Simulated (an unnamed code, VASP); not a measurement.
## SiC: VASP beside the unnamed code

Contents of INCAR:

```
SYSTEM = SiC
PREC = Accurate ; ENCUT = 600
EDIFF = 1E-6 ; ISMEAR = -1
SIGMA = 0.05 ; LREAL = .FALSE.
LASPH = .TRUE. ; NELM = 120
ALGO = Normal ; ISIF = 2
LWAVE = .FALSE. ; LCHARG = .TRUE.
GGA = LIBXC ; LIBXC1 = GGA_X_B88
LIBXC2 = GGA_C_PBE ; LELF = .TRUE.
LVHAR = .TRUE. ; NBANDS = 11
GGA_COMPAT = .FALSE.
```

File KPOINTS:

```
regular mesh
0
G
  10 10 10
  0 0 0
```

File POSCAR:

```
SiC
1.0
    0.0000000000      2.2076743409      2.2076743409
    2.2076743409      0.0000000000      2.2076743409
    2.2076743409      2.2076743409      0.0000000000
Si C
1 1
Direct
    0.0000000000      0.0000000000      0.0000000000
    0.7500000000      0.7500000000      0.7500000000
```

input.yaml

```yaml
crystal:
  lattice:
    - [0.0, 2.2076743409, 2.2076743409]
    - [2.2076743409, 0.0, 2.2076743409]
    - [2.2076743409, 2.2076743409, 0.0]
  atoms:
    - { symbol: Si, position: [0.0, 0.0, 0.0] }
    - { symbol: C, position: [0.75, 0.75, 0.75] }
hamiltonian:
  xc: { exchange: b88, correlation: pbe }
  pseudopotentials: { kind: paw }
kpoints:
  mp_grid: { grid: [10, 10, 10] }
scf:
  occupations: { method: fermi_dirac, width: 0.05 }
output:
  forces: true
  stress: true
  eigenvalues: true
  write_density: true
  write_potential: true
  elf: true
  volumetric_format: npy
```

Alike in both runs: task single point; functional b88 exchange, pbe correlation; k mesh 10 × 10 × 10; occupations fermi-dirac, width 0.05 eV; no spin polarisation.

|  | VASP | unnamed code |
| --- | --- | --- |
| version | VASP 6.6.1 | unnamed code |
| potentials or method | VASP PAW PBE potentials, release 64 (Si, C) | unnamed-code PAW |
| plane-wave cutoff (eV) | 600 | 420 |
| valence electrons in the cell | 8 | 8 |

VASP gave:

* gap on the k mesh at the Fermi level (eV): 1.40
* least direct gap on the mesh (eV): 4.50
* pressure (GPa): -5.0

Problem. Estimate the unnamed code's values.

Solution. gap on the k mesh at the Fermi level (eV): 1.40; least direct gap on the mesh (eV): 4.51; pressure (GPa): -4.8.

VASP's potentials were made for PBE, not for b88 exchange, pbe correlation.

Time and hardware:

- unnamed code: 0.74 s of wall time on 2 threads of an AMD EPYC 7B13 (Zen 3), started by `dft run input.yaml --threads 2 --pin off --max-ram 5120MiB --backend cpu --events-out ev --progress --plain --runs-dir out`.

Each time is that of a single run on a shared host, so it is rough. A time includes anything else that the run computed. The unnamed code was a development build. These times show the scale of the cost.
